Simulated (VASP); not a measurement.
# CoSn3 (Pm-3m) in VASP: single point with PBE

Aim: the single point of CoSn3 with PBE.

Program: VASP 6.6.1. These are calculated values, not measurements. Logs are shortened: lines on timing, memory, paths and dates and some standing lists are left out, and cuts for length are marked.

## Step 1: The cell of the first run

Symmetry: Pm-3m, No. 221, cubic system. The conventional cell has a = 4.441 Å, b = 4.441 Å, c = 4.441 Å, α = 90.00°, β = 90.00°, γ = 90.00°. Sn (site symmetry 4/mmm) has 8 Sn at 3.14 Å and 4 Co at 3.14 Å within 4.1 Å. Co (site symmetry m-3m) has 12 Sn at 3.14 Å within 4.1 Å.

## Step 2: Single point, PBE

Contents of INCAR:

```
ALGO = Normal
EDIFF = 1E-6
ENCUT = 600
GGA = PE
GGA_COMPAT = F
ISIF = 2
ISMEAR = 0
LASPH = T
LCHARG = F
LREAL = F
LWAVE = F
NBANDS = 34
NELM = 120
PREC = Accurate
SIGMA = 0.0656
```

Contents of KPOINTS:

```
k-points
0
Gamma
  8 8 8
```

Contents of POSCAR:

```
CoSn3
1.0
    4.4407400000      0.0000000000      0.0000000000
    0.0000000000      4.4407400000      0.0000000000
    0.0000000000      0.0000000000      4.4407400000
Sn Co
3 1
Direct
    0.0000000000      0.5000000000      0.5000000000
    0.5000000000      0.0000000000      0.5000000000
    0.5000000000      0.5000000000      0.0000000000
    0.0000000000      0.0000000000      0.0000000000
```

Potentials or basis: VASP PAW PBE potentials, release 64 (Sn_d, Co).

The run is started by

```bash
cat potpaw_PBE.64/Sn_d/POTCAR potpaw_PBE.64/Co/POTCAR > POTCAR
mpirun -np 1 vasp_std > vasp.out
```

OUTCAR:

```text
EDIFF = 1E-6
   ENCUT = 600
   GGA = PE
   ISIF = 2
   ISMEAR = 0
   LASPH = T
   LREAL = F
   NELM = 120
   PREC = Accurate

 ion  position               nearest neighbor table
   1  0.000  0.500  0.500-   2 3.14   3 3.14   4 3.14   3 3.14   4 3.14   2 3.14   4 3.14   4 3.14
                             2 3.14   3 3.14   3 3.14   2 3.14
   2  0.500  0.000  0.500-   1 3.14   3 3.14   4 3.14   3 3.14   4 3.14   1 3.14   3 3.14   3 3.14
                             1 3.14   4 3.14   4 3.14   1 3.14
   3  0.500  0.500  0.000-   1 3.14   2 3.14   4 3.14   1 3.14   2 3.14   2 3.14   4 3.14   2 3.14
                             1 3.14   4 3.14   1 3.14   4 3.14
   4  0.000  0.000  0.000-   1 3.14   2 3.14   3 3.14   1 3.14   2 3.14   1 3.14   3 3.14   1 3.14
                             2 3.14   3 3.14   2 3.14   3 3.14

  LATTYP: Found a simple cubic cell.
 ALAT       =     4.4407400000

  Lattice vectors:

 A1 = (   4.4407400000,   0.0000000000,   0.0000000000)
 A2 = (   0.0000000000,   4.4407400000,   0.0000000000)
 A3 = (   0.0000000000,   0.0000000000,   4.4407400000)

Analysis of symmetry for initial positions (statically):
=====================================================================
 Subroutine PRICEL returns:
 Original cell was already a primitive cell.

 Routine SETGRP: Setting up the symmetry group for a
 simple cubic supercell.

 Subroutine GETGRP returns: Found 48 space group operations
 (whereof 48 operations were pure point group operations)
 out of a pool of 48 trial point group operations.

The static configuration has the point symmetry O_h .

Analysis of symmetry for dynamics (positions and initial velocities):
=====================================================================
 Subroutine PRICEL returns:
 Original cell was already a primitive cell.

 Routine SETGRP: Setting up the symmetry group for a
 simple cubic supercell.

 Subroutine GETGRP returns: Found 48 space group operations
 (whereof 48 operations were pure point group operations)
 out of a pool of 48 trial point group operations.

The dynamic configuration has the point symmetry O_h .

 Subroutine INISYM returns: Found 48 space group operations
 (whereof 48 operations are pure point group operations),
 and found     1 'primitive' translations

----------------------------------------------------------------------------------------

                                     Primitive cell

  volume of cell :      87.5722

  direct lattice vectors                    reciprocal lattice vectors
     4.440740000  0.000000000  0.000000000     0.225187694  0.000000000  0.000000000
     0.000000000  4.440740000  0.000000000     0.000000000  0.225187694  0.000000000
     0.000000000  0.000000000  4.440740000     0.000000000  0.000000000  0.225187694

  length of vectors
     4.440740000  4.440740000  4.440740000     0.225187694  0.225187694  0.225187694

  position of ions in fractional coordinates (direct lattice)
     0.000000000  0.500000000  0.500000000
     0.500000000  0.000000000  0.500000000
     0.500000000  0.500000000  0.000000000
     0.000000000  0.000000000  0.000000000

  ion indices of the primitive-cell ions
   primitive index   ion index
                 1           1
                 2           2
                 3           3
                 4           4

----------------------------------------------------------------------------------------

 KPOINTS: k-points

Automatic generation of k-mesh.
 Grid dimensions read from file:
 generate k-points for:    8    8    8

 Generating k-lattice:

  Cartesian coordinates                     Fractional coordinates (reciprocal lattice)
     0.028148462  0.000000000  0.000000000     0.125000000  0.000000000  0.000000000
     0.000000000  0.028148462  0.000000000     0.000000000  0.125000000  0.000000000
     0.000000000  0.000000000  0.028148462     0.000000000  0.000000000  0.125000000

  Length of vectors
     0.028148462  0.028148462  0.028148462

  Shift w.r.t. Gamma in fractional coordinates (k-lattice)
     0.000000000  0.000000000  0.000000000

 Subroutine IBZKPT returns following result:
 ===========================================

 Found     35 irreducible k-points:

 Following reciprocal coordinates:
            Coordinates               Weight
  0.000000  0.000000  0.000000      1.000000
  0.125000  0.000000  0.000000      6.000000
  0.250000  0.000000  0.000000      6.000000
  0.375000  0.000000  0.000000      6.000000
  0.500000  0.000000  0.000000      3.000000
  0.125000  0.125000  0.000000     12.000000
[... 16 lines left out ...]
  0.375000  0.375000  0.125000     24.000000
  0.500000  0.375000  0.125000     24.000000
 [... further k-points ...]
   k-points           NKPTS =     35   k-points in BZ     NKDIM =     35   number of bands    NBANDS=     34
   number of dos      NEDOS =    301   number of ions     NIONS =      4
   total plane-waves  NPLWV =  46656
   dimension x,y,z NGX =    36 NGY =   36 NGZ =   36
   dimension x,y,z NGXF=    72 NGYF=   72 NGZF=   72
   ions per type =               3   1
   NGX,Y,Z   is equivalent  to a cutoff of  13.48, 13.48, 13.48 a.u.
   NGXF,Y,Z  is equivalent  to a cutoff of  26.95, 26.95, 26.95 a.u.
 SYSTEM =  unknown system
   PREC   = accura    normal or accurate (medium, high low for compatibility)
   ISTART =      0    job   : 0-new  1-cont  2-samecut
   ICHARG =      2    charge: 1-file 2-atom 10-const
   ISPIN  =      1    spin polarized calculation?
   LNONCOLLINEAR =      F non collinear calculations
   LSORBIT =      F    spin-orbit coupling
   LASPH  =      T    aspherical Exc in radial PAW
   ENCUT  =  600.0 eV  44.10 Ry    6.64 a.u.   8.87  8.87  8.87*2*pi/ulx,y,z
   NELM   =    120;   NELMIN=  2; NELMDL= -5     # of ELM steps
   EDIFF  = 0.1E-05   stopping-criterion for ELM
   LREAL  =      F    real-space projection
   EDIFFG = 0.1E-04   stopping-criterion for IOM
   NSW    =      0    number of steps for IOM
   IBRION =     -1    ionic relax: 0-MD 1-quasi-New 2-CG
   NFREE  =      0    steps in history (QN), initial steepest desc. (CG)
   ISIF   =      2    stress and relaxation
   ISYM   =      2    0-nonsym 1-usesym 2-fastsym
   POTIM  = 0.5000    time-step for ionic-motion
   TEBEG  =    0.0;   TEEND  =   0.0 temperature during run
   PSTRESS=    0.0 pullay stress
   NELECT =      51.0000    total number of electrons
   NUPDOWN=      -1.0000    fix difference up-down
   EMIN   =  10.00;   EMAX   =-10.00  energy-range for DOS
   EFERMI =   0.00;   METHOD = LEGACY
   ISMEAR =     0;   SIGMA  =   0.07  broadening in eV -4-tet -1-fermi 0-gaus
   EFERMI_NEDOS =   21; number of points for ismear=-14 and -15
   IALGO  =     38    algorithm
   IMIX   =      4    mixing-type and parameters
     AMIX     =   0.40;   BMIX     =  1.00
     AMIX_MAG =   1.60;   BMIX_MAG =  1.00
  volume/ion in A,a.u.               =      21.89       147.74
  Fermi-wavevector in a.u.,A,eV,Ry     =   1.367129  2.583499 25.429862  1.869042
  Thomas-Fermi vector in A             =   2.493209
   LORBIT       =      0    0 simple, 1 ext, 2 COOP (PROOUT), +10 PAW based schemes
   GGA     = PE    functional components
   LHFCALC =     F    Hartree Fock is set to
   AEXX    =    0.0000 exact exchange contribution
   IVDW    =     0    specifies the selected vdW correction
   LEPSILON=     F    determine dielectric tensor
   LRPA    =     F    only Hartree local field effects (RPA)
 non-spin polarized calculation
 Gauss-broadening in eV      SIGMA  =   0.07
  energy-cutoff  :      600.00
  volume of cell :       87.57
 maximum number of plane-waves:      2968
 NGX is ok and might be reduce to    36
   NGX = 17   NGY = 17   NGZ = 17

 number of electron      50.9999970 magnetization

 Free energy of the ion-electron system (eV)
  ---------------------------------------------------
  ext. energy  EPLUGINS =         0.00000000
  ---------------------------------------------------
  free energy    TOTEN  =       -16.69144559 eV

  energy without entropy =      -16.68057858  energy(sigma->0) =      -16.68601209

 E-fermi :   8.9931     XC(G=0): -11.0284

 val. band max:        8.9865108535   @ k =   0.3750   0.2500   0.0000
 cond. band min:       8.9985518016   @ k =   0.5000   0.5000   0.2500
 fundamental gap:      0.0120409481
 Fermi energy:         8.9931181766

 k-point     1 :       0.0000    0.0000    0.0000
  band No.  band energies     occupation
      1     -12.7661      2.00000
      2     -12.7661      2.00000
      3     -12.7661      2.00000
      4     -12.7506      2.00000
      5     -12.5840      2.00000
      6     -12.5840      2.00000
[... 26 lines left out ...]
     33      13.6895      0.00000
     34      16.8150      0.00000

 k-point     2 :       0.1250    0.0000    0.0000
  band No.  band energies     occupation
      1     -12.7642      2.00000
      2     -12.7511      2.00000
      3     -12.7511      2.00000
      4     -12.7402      2.00000
      5     -12.5826      2.00000
      6     -12.5752      2.00000
[... 26 lines left out ...]
     33      13.4282      0.00000
     34      16.8653      0.00000

 k-point     3 :       0.2500    0.0000    0.0000
  band No.  band energies     occupation
      1     -12.7595      2.00000
      2     -12.7117      2.00000
      3     -12.7080      2.00000
      4     -12.7080      2.00000
      5     -12.5790      2.00000
      6     -12.5509      2.00000
[... 26 lines left out ...]
     33      13.6028      0.00000
     34      17.0092      0.00000
[... 704 lines left out ...]
 k-point    23 :       0.3750    0.3750    0.1250
  band No.  band energies     occupation
      1     -12.6782      2.00000
      2     -12.6527      2.00000
      3     -12.6248      2.00000
      4     -12.6149      2.00000
      5     -12.5795      2.00000
      6     -12.5444      2.00000
[... 26 lines left out ...]
     33      15.3791      0.00000
     34      15.7136      0.00000

 k-point    24 :       0.5000    0.3750    0.1250
  band No.  band energies     occupation
      1     -12.6621      2.00000
      2     -12.6443      2.00000
      3     -12.6398      2.00000
      4     -12.5810      2.00000
      5     -12.5807      2.00000
      6     -12.5578      2.00000
[... 26 lines left out ...]
     33      15.3018      0.00000
     34      15.9067      0.00000

 [... further k-points ...]
[... 5 lines left out ...]
  --------------------------------------------------------------------------------------
  -------------------------------------------------------------------------------------
  Total        0.3453600      0.3453600      0.3453600      0.0000000      0.0000000     -0.0000000
  in kB        6.3185371      6.3185371      6.3185371      0.0000000      0.0000000     -0.0000000
  external PRESSURE =       6.3185371 kB  Pullay stress =       0.0000000 kB

 VOLUME and BASIS-vectors are now :
 -----------------------------------------------------------------------------
  energy-cutoff  :      600.00
  volume of cell :       87.57
      direct lattice vectors                 reciprocal lattice vectors
     4.440740000  0.000000000  0.000000000     0.225187694  0.000000000  0.000000000
     0.000000000  4.440740000  0.000000000     0.000000000  0.225187694  0.000000000
     0.000000000  0.000000000  4.440740000     0.000000000  0.000000000  0.225187694

 POSITION                                       TOTAL-FORCE (eV/Angst)
 -----------------------------------------------------------------------------------
      0.00000      2.22037      2.22037         0.000000      0.000000      0.000000
      2.22037      0.00000      2.22037         0.000000      0.000000      0.000000
      2.22037      2.22037      0.00000         0.000000      0.000000      0.000000
      0.00000      0.00000      0.00000         0.000000      0.000000      0.000000
 -----------------------------------------------------------------------------------
    total drift:                                0.000000      0.000000      0.000000

  FREE ENERGIE OF THE ION-ELECTRON SYSTEM (eV)
  ---------------------------------------------------
  free  energy   TOTEN  =       -16.6914455923 eV

  energy  without entropy=      -16.6805785833  energy(sigma->0) =      -16.68601209
```

It took 86 s on 1 thread of Intel Xeon 8481C, shared host; peak memory 0.27 GiB.

Results:

- Free energy: -16.6914 eV
- Pressure: 0.6 GPa
- Band gap on the k mesh: zero (an odd number of electrons rules out a gap without spin polarisation)

Caveat: spin-orbit coupling is left out, which moves the levels of the heavy elements; the run has no spin polarisation.
